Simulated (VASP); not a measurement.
# Ti16Si32H (a cell with a defect): single point with PBE

The system is Ti16Si32H (a cell with a defect).

```xyz
49
Lattice="4.8081 8.2722 0.0000 4.8081 -8.2722 0.0000 -4.8081 0.0000 -8.5560" Properties=species:S:1:pos:R:3 pbc="T T T"
Ti    2.4285   -0.0011   -0.0056
Ti    1.2278    2.0552   -2.1446
Ti    0.0234    0.0021   -4.2866
Ti   -1.1789    2.0688   -6.4227
Ti    4.8242   -4.1352   -0.0073
Ti    3.6630   -2.0211   -2.1411
Ti    2.4230   -4.1589   -4.2754
Ti    1.2286   -2.0658   -6.4215
Ti    4.8168    4.1249    0.0137
Ti    3.6226    6.2095   -2.1499
Ti    2.4273    4.1366   -4.2864
Ti    1.2261    6.2019   -6.4309
Ti    7.2349   -0.0028   -0.0014
Ti    6.0361    2.0723   -2.1464
Ti    4.8321   -0.0018   -4.2838
Ti    3.6270    2.0698   -6.4281
Si    2.4119    2.7697    0.0075
Si    2.4082   -2.7760   -0.0291
Si    1.0152   -3.5090   -2.1564
Si    1.2231   -0.7059   -2.1393
Si    0.0377    2.7745   -4.2956
Si   -0.0028   -2.7501   -4.3081
Si   -1.1932   -3.4282   -6.4388
Si   -1.1797   -0.7062   -6.4244
Si    4.8361   -1.3573    0.0096
Si    4.8321   -6.9162   -0.0013
Si    3.6315   -7.5781   -2.1423
Si    3.6814   -4.9341   -2.1386
Si    2.4353   -1.3002   -4.3051
Si    2.4255   -6.9257   -4.2883
Si    1.2233   -7.5665   -6.4253
Si    1.2098   -4.8418   -6.4216
Si    4.8260    6.9091   -0.0077
Si    4.8326    1.3588   -0.0038
Si    3.6366    0.7234   -2.1408
Si    3.5811    3.3959   -2.1324
Si    2.4215    6.9167   -4.2889
Si    2.4258    1.3603   -4.2909
Si    1.2230    0.7058   -6.4283
Si    1.2306    3.4290   -6.4224
Si    7.2318    2.7775   -0.0035
Si    7.2300   -2.7737   -0.0035
Si    6.0341   -3.4330   -2.1452
Si    6.0460   -0.6986   -2.1457
Si    4.8185    2.7632   -4.2858
Si    4.8450   -2.7706   -4.2913
Si    3.6241   -3.4255   -6.4141
Si    3.6410   -0.7067   -6.4332
H     2.5104   -3.1756   -2.8022
```

```json
{
 "Program": "VASP 6.6.1",
 "Task": "single point",
 "Functional": "PBE",
 "Potentials or basis": "VASP PAW PBE potentials, release 64 (Ti_sv, Si, H)",
 "Cutoff": "520 eV",
 "k mesh": "2 × 2 × 2",
 "Occupations": "methfessel-paxton, width 0.1 eV",
 "Spin": "no spin polarisation",
 "Dipole correction": "no",
 "Further INCAR settings": "LREAL = Auto; ALGO = Normal; EDIFF = 1e-06; NBANDS = 190"
}
```

```yaml
Pressure: 0.5 GPa
Largest_force: 0.032 eV/Å
Band_gap_on_the_k_mesh: zero (an odd number of electrons rules out a gap without spin polarisation)
```

Forces on the atoms (eV/Å):
```
Ti   0.004  0.000 -0.008
Ti  -0.004 -0.003  0.003
Ti  -0.004 -0.004 -0.007
Ti   0.003  0.000 -0.004
Ti   0.006  0.005  0.002
Ti   0.017  0.008  0.003
Ti  -0.004 -0.001 -0.023
Ti   0.001 -0.001  0.006
Ti   0.004 -0.003  0.015
Ti   0.009  0.007 -0.002
Ti  -0.002 -0.003 -0.009
Ti  -0.003  0.005  0.002
Ti   0.005  0.001  0.000
Ti   0.007  0.003 -0.004
Ti   0.003 -0.001 -0.001
Ti   0.003 -0.006 -0.006
Si  -0.001  0.005  0.002
Si   0.002 -0.010  0.000
Si   0.008 -0.014 -0.016
Si   0.006  0.009  0.006
Si   0.008  0.009 -0.002
Si  -0.003  0.004 -0.004
Si  -0.001  0.000 -0.001
Si  -0.001  0.002  0.002
Si  -0.003  0.000  0.000
Si   0.000 -0.001  0.007
Si   0.000 -0.003 -0.001
Si  -0.013 -0.027  0.011
Si   0.000 -0.003 -0.003
Si   0.000  0.003 -0.002
Si   0.001 -0.001  0.000
Si   0.001  0.005  0.007
Si   0.000 -0.001  0.000
Si   0.001 -0.003  0.004
Si   0.001  0.003  0.002
Si  -0.006 -0.012  0.004
Si  -0.002  0.000  0.000
Si  -0.001 -0.001 -0.002
Si   0.001  0.001  0.001
Si  -0.003  0.001  0.006
Si  -0.007  0.020  0.000
Si   0.001 -0.005  0.000
Si  -0.007  0.004  0.002
Si  -0.004 -0.003 -0.001
Si   0.001  0.004  0.000
Si  -0.003 -0.002  0.001
Si   0.000 -0.003  0.005
Si  -0.002  0.006  0.002
H   -0.022  0.003  0.005
```

Stress tensor (GPa, compression positive):
```
 1.20  0.15 -0.10
 0.15  1.07  0.01
-0.10  0.01 -0.89
```

Levels at points of the mesh, in eV from the Fermi level:
```tsv
k point	band 157	band 158	band 159	band 160	band 161	band 162	band 163	band 164
(0.00, 0.00, 0.00)	-0.14	-0.02	0.01	0.02	0.04	0.61	0.63	0.72
(0.50, 0.00, 0.00)	-0.54	-0.51	-0.39	-0.37	0.13	0.20	0.25	0.27
(0.00, 0.50, 0.50)	-0.58	-0.52	-0.41	-0.35	0.17	0.19	0.25	0.27
(0.00, 0.50, 0.00)	-0.54	-0.50	-0.38	-0.37	0.18	0.19	0.24	0.29
(0.50, 0.00, 0.50)	-0.53	-0.51	-0.39	-0.37	0.19	0.20	0.25	0.28
(0.50, 0.50, 0.00)	-0.59	-0.59	-0.24	-0.20	-0.20	-0.16	0.58	0.59
(0.00, 0.00, 0.50)	-0.75	-0.71	-0.15	-0.10	-0.08	-0.06	0.53	0.56
(0.50, 0.50, 0.50)	-0.44	-0.43	-0.22	-0.19	-0.05	-0.01	0.32	0.35
```

Wall time 4.8 min on 1 × NVIDIA H100 80GB with 1 thread of AMD EPYC 7R13 Processor (Zen 3) (shared host), peak memory 2 GiB.

Caveat: the k points lie up to 0.42 Å⁻¹ apart, too coarse for converged energies and pressures of a metal; an odd number of electrons without spin polarisation forces a metal; a magnetic or distorted state may lie lower.
